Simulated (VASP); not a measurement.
# Al2Pt (Fm-3m) in VASP: notebook, part 2 of 2

VASP 6.6.1.

## 4. Single point, PBEsol

This run uses another cell than the first one, of 17.09 Å³/atom.

The input, INCAR:

```
PREC     = Accurate       # precision mode
ENCUT    = 500            # plane-wave cutoff, eV
EDIFF    = 1E-6           # SCF threshold, eV
ISMEAR   = -1             # smearing method
SIGMA    = 0.15           # smearing width, eV
LREAL    = False          # projectors in reciprocal space
LASPH    = True           # aspherical terms in the spheres
NELM     = 120            # most SCF steps
ALGO     = Normal         # electronic algorithm
ISIF     = 2              # what is computed and relaxed
LWAVE    = False          # write WAVECAR
LCHARG   = False          # write CHGCAR
GGA      = PS             # functional
NBANDS   = 15             # bands
GGA_COMPAT= False
```

The input, KPOINTS:

```
Automatic mesh
0
Gamma
  9 9 9
```

The input, POSCAR:

```
Al2Pt
1.0
    0.0000000000      2.9485606303      2.9485606303
    2.9485606303      0.0000000000      2.9485606303
    2.9485606303      2.9485606303      0.0000000000
Al Pt
2 1
Direct
    0.2500000000      0.2500000000      0.2500000000
    0.7500000000      0.7500000000      0.7500000000
    0.0000000000      0.0000000000      0.0000000000
```

Potentials or basis: VASP PAW PBE potentials, release 64 (Al, Pt).

The run is started by

```bash
$ cat potpaw_PBE.64/Al/POTCAR potpaw_PBE.64/Pt/POTCAR > POTCAR
$ mpirun -np 1 vasp_std > vasp.out
```

OUTCAR:

```text
PREC = Accurate
   ENCUT = 500
   EDIFF = 1E-6
   ISMEAR = -1
   LREAL = False
   LASPH = True
   NELM = 120
   ISIF = 2
   GGA = PS

 ion  position               nearest neighbor table
   1  0.250  0.250  0.250-   3 2.55   3 2.55   3 2.55   3 2.55   2 2.95   2 2.95   2 2.95   2 2.95
                             2 2.95   2 2.95
   2  0.750  0.750  0.750-   3 2.55   3 2.55   3 2.55   3 2.55   1 2.95   1 2.95   1 2.95   1 2.95
                             1 2.95   1 2.95
   3  0.000  0.000  0.000-   1 2.55   2 2.55   2 2.55   2 2.55   2 2.55   1 2.55   1 2.55   1 2.55

  LATTYP: Found a face centered cubic cell.
 ALAT       =     5.8971212606

  Lattice vectors:

 A1 = (   0.0000000000,   2.9485606303,   2.9485606303)
 A2 = (   2.9485606303,   0.0000000000,   2.9485606303)
 A3 = (   2.9485606303,   2.9485606303,   0.0000000000)

Analysis of symmetry for initial positions (statically):
=====================================================================
 Subroutine PRICEL returns:
 Original cell was already a primitive cell.

 Routine SETGRP: Setting up the symmetry group for a
 face centered cubic supercell.

 Subroutine GETGRP returns: Found 48 space group operations
 (whereof 48 operations were pure point group operations)
 out of a pool of 48 trial point group operations.

The static configuration has the point symmetry O_h .

Analysis of symmetry for dynamics (positions and initial velocities):
=====================================================================
 Subroutine PRICEL returns:
 Original cell was already a primitive cell.

 Routine SETGRP: Setting up the symmetry group for a
 face centered cubic supercell.

 Subroutine GETGRP returns: Found 48 space group operations
 (whereof 48 operations were pure point group operations)
 out of a pool of 48 trial point group operations.

The dynamic configuration has the point symmetry O_h .

 Subroutine INISYM returns: Found 48 space group operations
 (whereof 48 operations are pure point group operations),
 and found     1 'primitive' translations

----------------------------------------------------------------------------------------

                                     Primitive cell

  volume of cell :      51.2696

  direct lattice vectors                    reciprocal lattice vectors
     0.000000000  2.948560630  2.948560630    -0.169574264  0.169574264  0.169574264
     2.948560630  0.000000000  2.948560630     0.169574264 -0.169574264  0.169574264
     2.948560630  2.948560630  0.000000000     0.169574264  0.169574264 -0.169574264

  length of vectors
     4.169894433  4.169894433  4.169894433     0.293711242  0.293711242  0.293711242

  position of ions in fractional coordinates (direct lattice)
     0.250000000  0.250000000  0.250000000
     0.750000000  0.750000000  0.750000000
     0.000000000  0.000000000  0.000000000

  ion indices of the primitive-cell ions
   primitive index   ion index
                 1           1
                 2           2
                 3           3

----------------------------------------------------------------------------------------

 KPOINTS: Automatic mesh

Automatic generation of k-mesh.
 Grid dimensions read from file:
 generate k-points for:    9    9    9

 Generating k-lattice:

  Cartesian coordinates                     Fractional coordinates (reciprocal lattice)
[... 41 lines left out ...]
 [... further k-points ...]
   k-points           NKPTS =     35   k-points in BZ     NKDIM =     35   number of bands    NBANDS=     15
   number of dos      NEDOS =    301   number of ions     NIONS =      3
   total plane-waves  NPLWV =  27000
   dimension x,y,z NGX =    30 NGY =   30 NGZ =   30
   dimension x,y,z NGXF=    60 NGYF=   60 NGZF=   60
   ions per type =               2   1
   NGX,Y,Z   is equivalent  to a cutoff of  11.96, 11.96, 11.96 a.u.
   NGXF,Y,Z  is equivalent  to a cutoff of  23.92, 23.92, 23.92 a.u.
 SYSTEM =  unknown system
   PREC   = accura    normal or accurate (medium, high low for compatibility)
   ISTART =      0    job   : 0-new  1-cont  2-samecut
   ICHARG =      2    charge: 1-file 2-atom 10-const
   ISPIN  =      1    spin polarized calculation?
   LNONCOLLINEAR =      F non collinear calculations
   LSORBIT =      F    spin-orbit coupling
   LASPH  =      T    aspherical Exc in radial PAW
   ENCUT  =  500.0 eV  36.75 Ry    6.06 a.u.   7.60  7.60  7.60*2*pi/ulx,y,z
   NELM   =    120;   NELMIN=  2; NELMDL= -5     # of ELM steps
   EDIFF  = 0.1E-05   stopping-criterion for ELM
   LREAL  =      F    real-space projection
   EDIFFG = 0.1E-04   stopping-criterion for IOM
   NSW    =      0    number of steps for IOM
   IBRION =     -1    ionic relax: 0-MD 1-quasi-New 2-CG
   NFREE  =      0    steps in history (QN), initial steepest desc. (CG)
   ISIF   =      2    stress and relaxation
   ISYM   =      2    0-nonsym 1-usesym 2-fastsym
   POTIM  = 0.5000    time-step for ionic-motion
   TEBEG  =    0.0;   TEEND  =   0.0 temperature during run
   PSTRESS=    0.0 pullay stress
   NELECT =      16.0000    total number of electrons
   NUPDOWN=      -1.0000    fix difference up-down
   EMIN   =  10.00;   EMAX   =-10.00  energy-range for DOS
   EFERMI =   0.00;   METHOD = LEGACY
   ISMEAR =    -1;   SIGMA  =   0.15  broadening in eV -4-tet -1-fermi 0-gaus
   EFERMI_NEDOS =   21; number of points for ismear=-14 and -15
   IALGO  =     38    algorithm
   IMIX   =      4    mixing-type and parameters
     AMIX     =   0.40;   BMIX     =  1.00
     AMIX_MAG =   1.60;   BMIX_MAG =  1.00
  volume/ion in A,a.u.               =      17.09       115.33
  Fermi-wavevector in a.u.,A,eV,Ry     =   1.110439  2.098426 16.777005  1.233075
  Thomas-Fermi vector in A             =   2.246991
   LORBIT       =      0    0 simple, 1 ext, 2 COOP (PROOUT), +10 PAW based schemes
   GGA     = PS    functional components
   LHFCALC =     F    Hartree Fock is set to
   AEXX    =    0.0000 exact exchange contribution
   IVDW    =     0    specifies the selected vdW correction
   LEPSILON=     F    determine dielectric tensor
   LRPA    =     F    only Hartree local field effects (RPA)
 non-spin polarized calculation
  energy-cutoff  :      500.00
  volume of cell :       51.27
 maximum number of plane-waves:      1323
   NGX = 15   NGY = 15   NGZ = 15

 number of electron      16.0000001 magnetization

 Free energy of the ion-electron system (eV)
  ---------------------------------------------------
  ext. energy  EPLUGINS =         0.00000000
  ---------------------------------------------------
  free energy    TOTEN  =       -17.81263199 eV

  energy without entropy =      -17.73047711  energy(sigma->0) =      -17.77155455

 E-fermi :   7.9053     XC(G=0): -10.8410

 val. band max:        7.8688608856   @ k =   0.4444   0.3333   0.1111
 cond. band min:       7.9900408241   @ k =  -0.4444   0.2222   0.0000
 fundamental gap:      0.1211799385
 Fermi energy:         7.9053347029

 k-point     1 :       0.0000    0.0000    0.0000
  band No.  band energies     occupation
      1      -2.4151      2.00000
      2       2.7737      2.00000
      3       2.7737      2.00000
      4       2.7737      2.00000
      5       4.1387      2.00000
      6       4.1387      2.00000
      7      10.9071      0.00000
      8      11.6656      0.00000
      9      11.6656      0.00000
     10      11.6656      0.00000
     11      13.3303      0.00000
     12      13.3303      0.00000
     13      13.3303      0.00000
     14      14.2199      0.00000
[... 401 lines left out ...]
      2       1.7752      2.00000
      3       2.4917      2.00000
      4       3.9660      2.00000
      5       3.9660      2.00000
      6       4.6192      2.00000
      7       4.6266      2.00000
      8       6.3990      1.99991
      9       6.3990      1.99991
     10      11.0709      0.00000
     11      11.2123      0.00000
     12      15.9940      0.00000
     13      18.0145      0.00000
     14      18.0145      0.00000
     15      18.7179      0.00000

 [... further k-points ...]
[... 5 lines left out ...]
  --------------------------------------------------------------------------------------
  -------------------------------------------------------------------------------------
  Total       -0.0102130     -0.0102130     -0.0102130      0.0000000     -0.0000000      0.0000000
  in kB       -0.3191574     -0.3191574     -0.3191574      0.0000000     -0.0000000      0.0000000
  external PRESSURE =      -0.3191574 kB  Pullay stress =       0.0000000 kB

 VOLUME and BASIS-vectors are now :
 -----------------------------------------------------------------------------
  energy-cutoff  :      500.00
  volume of cell :       51.27
      direct lattice vectors                 reciprocal lattice vectors
     0.000000000  2.948560630  2.948560630    -0.169574264  0.169574264  0.169574264
     2.948560630  0.000000000  2.948560630     0.169574264 -0.169574264  0.169574264
     2.948560630  2.948560630  0.000000000     0.169574264  0.169574264 -0.169574264

 POSITION                                       TOTAL-FORCE (eV/Angst)
 -----------------------------------------------------------------------------------
      1.47428      1.47428      1.47428         0.000000      0.000000      0.000000
      4.42284      4.42284      4.42284        -0.000000     -0.000000     -0.000000
      0.00000      0.00000      0.00000        -0.000000     -0.000000     -0.000000
 -----------------------------------------------------------------------------------
    total drift:                                0.000000     -0.000000     -0.000000

  FREE ENERGIE OF THE ION-ELECTRON SYSTEM (eV)
  ---------------------------------------------------
  free  energy   TOTEN  =       -17.8126319926 eV

  energy  without entropy=      -17.7304771124  energy(sigma->0) =      -17.77155455
```

Wall time 38 s (1 thread of Intel Xeon (Emerald Rapids), shared host); peak memory 0.18 GiB.

Results:

```yaml
Free_energy: -17.8126 eV
Pressure: 0.0 GPa
Band_gap_on_the_k_mesh: zero (bands 8 and 9 overlap by 5.27 eV)
```

Levels at points of the mesh, in eV from the Fermi level:
| k point | band 5 | band 6 | band 7 | band 8 | band 9 | band 10 | band 11 | band 12 |
| --- | --- | --- | --- | --- | --- | --- | --- | --- |
| (0.00, 0.00, 0.00) | -3.77 | -3.77 | 3.00 | 3.76 | 3.76 | 3.76 | 5.42 | 5.42 |

Caveat: the PAW data sets were made with another functional, which shifts forces and pressure a little; spin-orbit coupling is left out, which moves the levels of the heavy elements.

## 5. Single point, PBEsol

This run uses another cell than the first one, of 16.05 Å³/atom.

The input, INCAR:

```
SYSTEM = Al2Pt
PREC = Accurate
ENCUT = 500
EDIFF = 1E-6
ISMEAR = -1
SIGMA = 0.15
LREAL = .False.
LASPH = .True.
NELM = 120
ALGO = Normal
ISIF = 2
LWAVE = .False.
LCHARG = .True.
GGA = PS
LELF = .True.
LVHAR = .True.
NBANDS = 15
GGA_COMPAT = .False.
```

The input, KPOINTS:

```
Automatic mesh
0
Gamma
  9 9 9
  0 0 0
```

The input, POSCAR:

```
Al2Pt
1.0
    0.0000000000      2.8875195755      2.8875195755
    2.8875195755      0.0000000000      2.8875195755
    2.8875195755      2.8875195755      0.0000000000
Al Pt
2 1
Direct
    0.2500000000      0.2500000000      0.2500000000
    0.7500000000      0.7500000000      0.7500000000
    0.0000000000      0.0000000000      0.0000000000
```

The run is started by

```bash
$ cat potpaw_PBE.64/Al/POTCAR potpaw_PBE.64/Pt/POTCAR > POTCAR
$ mpirun -np 1 vasp_std > vasp.out
```

Run time: 16 s. Hardware: 1 thread of Intel Xeon 8481C, shared host; peak memory 0.18 GiB.

It converged, with:

| Quantity | Value |
| --- | --- |
| Free energy | -17.7207 eV |
| Pressure | 10.0 GPa |
| Band gap on the k mesh | zero (bands 8 and 9 overlap by 5.42 eV) |

Levels at points of the mesh, in eV from the Fermi level:
| k point | band 4 | band 5 | band 6 | band 7 | band 8 | band 9 | band 10 | band 11 | band 12 | band 13 |
| --- | --- | --- | --- | --- | --- | --- | --- | --- | --- | --- |
| (0.00, 0.00, 0.00) | -5.48 | -4.04 | -4.04 | 3.49 | 3.80 | 3.80 | 3.80 | 5.79 | 5.79 | 5.79 |

Caveat: the cell stands under pressure; the PAW data sets were made with another functional, which shifts forces and pressure a little; spin-orbit coupling is left out, which moves the levels of the heavy elements.

## 6. Overview

| task | cell | gap on the mesh (eV) | pressure (GPa) |
| --- | --- | --- | --- |
| relaxation of cell and atoms | relaxed from a = 4.179 Å, angles 60.0°, 3 atoms | none | 0.0 |
| relaxation of cell and atoms | relaxed to 20 GPa from a = 4.179 Å, angles 60.0°, 3 atoms | none | 20.1 |
| single point | a = 4.170 Å, angles 60.0°, 3 atoms | none | 0.0 |
| single point | a = 4.084 Å, angles 60.0°, 3 atoms | none | 10.0 |

Alike in all rows: level PBEsol; potentials or basis VASP PAW PBE potentials, release 64 (Al, Pt); no spin polarisation; k mesh 9 × 9 × 9; cutoff (eV) 500; smearing fermi-dirac 0.15 eV.

Caveats: the PAW data sets were made with another functional, which shifts forces and pressure a little; spin-orbit coupling is left out, which moves the levels of the heavy elements; the cell is relaxed towards a set pressure, so the run minimises the enthalpy, not the energy (at least some runs); the cell stands under pressure (at least some runs).

Total energies depend on the potentials used, so only differences within one code and one set of settings carry meaning.

The gap in the log of VASP goes by the Fermi energy; the results here count the filled bands.